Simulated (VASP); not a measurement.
The system is SiB5.

```
Si B
1.0
     4.23967    0.00000    0.00000
    -2.11984    3.67166    0.00000
     0.00000    0.00000    4.06535
Si B
1 5
Cartesian
  0.0000 0.0000 2.0327
  0.0000 2.4478 1.2325
  0.0000 2.4478 2.8328
  2.1198 1.2239 2.8328
  2.1198 1.2239 1.2325
  0.0000 0.0000 0.0000
```

The cell was generated, and may not be a known phase.

* Program: VASP 6.6.1
* Task: relaxation of cell and atoms
* Functional: PBE
* Potentials or basis: VASP PAW PBE potentials, release 64 (Si, B)
* Cutoff: 500 eV
* k mesh: 6 × 6 × 4
* Occupations: gaussian, width 0.1 eV
* Spin: no spin polarisation

At the start: pressure -16.2 GPa; volume 10.55 Å³/atom.

Question: How do energy, volume and symmetry change on relaxing?

Answer: Over 10 steps the energy falls by 407.5 meV/atom and the volume is 8.27 Å³/atom (-21.6 %); space group P6/mmm (No. 191, to 0.1 Å) before and after.

Step by step:
| step | energy change (eV) | largest force (eV/Å) | pressure (GPa) | volume (Å³) |
| --- | --- | --- | --- | --- |
| 1 | 0.0000 | 2.4979 | -16.18 | 63.28 |
| 2 | -1.8339 | 0.9808 | -14.10 | 54.02 |
| 3 | -2.3592 | 0.3640 | -1.90 | 48.76 |
| 4 | -2.3620 | 0.1811 | 4.83 | 47.21 |
| 5 | -2.3752 | 0.1011 | 1.32 | 47.97 |
| 6 | -2.3901 | 0.2213 | 8.86 | 47.95 |
| 7 | -2.4211 | 0.0149 | 4.97 | 47.97 |
| 8 | -2.4438 | 0.0448 | -0.85 | 49.77 |
| 9 | -2.4441 | 0.0415 | -0.24 | 49.57 |
| 10 | -2.4452 | 0.0077 | 0.21 | 49.64 |

Final structure:
```xyz
6
Lattice="3.9826 0.0000 0.0000 -1.9913 3.4490 0.0000 0.0000 0.0000 3.6141" Properties=species:S:1:pos:R:3 pbc="T T T"
Si   -1.9913    3.4490    1.8071
B     0.0000    2.2993    0.8977
B     0.0000    2.2993    2.7164
B     1.9913    1.1497    2.7164
B     1.9913    1.1497    0.8977
B    -1.9913    3.4490    0.0000
```

Caveat: the k points lie up to 0.43 Å⁻¹ apart in the final cell; the volume moved by over 15 % at a fixed basis, so the end points are rough; the highest band is partly filled, so the run has too few bands.

The PBE cell relaxation behind this (6 atoms in its input) took 1.8 min of wall time on one MPI rank of Intel Xeon 8481C. The command was `mpirun -np 1 vasp_std > vasp.out`. The host was shared with other jobs, which can slow a run.
